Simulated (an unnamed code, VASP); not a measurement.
**KH3 in VASP and in the unnamed code**

```
K H
1.0
     1.34684   -5.46981    0.00000
     1.34684    5.46981    0.00000
     0.00000    0.00000    4.26218
K H
1 3
Direct
  0.00000 0.00000 0.08654
  0.00000 0.50000 0.09214
  0.50000 0.00000 0.09214
  0.50000 0.50000 0.58655
```

Alike in both runs: functional PBE; k mesh 18 × 18 × 10; occupations gaussian, width 0.1 eV; no spin polarisation.

The unnamed code relaxed the structure, and its values are those at the end. VASP's run is a single point on that final structure, the one shown.

|  | VASP | unnamed code |
| --- | --- | --- |
| version | VASP 6.6.1 | unnamed code |
| potentials or method | VASP PAW PBE potentials, release 64 (K_sv, H) | scalar-relativistic, plane waves, PAW |
| plane-wave cutoff (eV) | 520 | 420 |
| valence electrons in the cell | 12 | 12 |

|  | VASP | unnamed code | unnamed code less VASP |
| --- | --- | --- | --- |
| gap on the k mesh at the Fermi level (eV) | none | none | - |
| pressure (GPa) | 0.0 | 0.0 | -0.04 |

A gap of «none» marks a metal or a gap that the smearing closes. The functional is the same, so the differences come from potentials, cutoffs and numerics.

How long it took:

- unnamed code: 5.1 min of wall time on 1 thread of an Arm Neoverse V1, started by `dft run input.yaml --threads 1 --pin off --max-ram 2560MiB --backend cpu --events-out ev --progress --plain --runs-dir out`.

Each run was timed once on a shared host, so it is rough. The unnamed code's time covers its whole relaxation, of 7 steps. The unnamed code was a development build. These times show the scale of the cost.
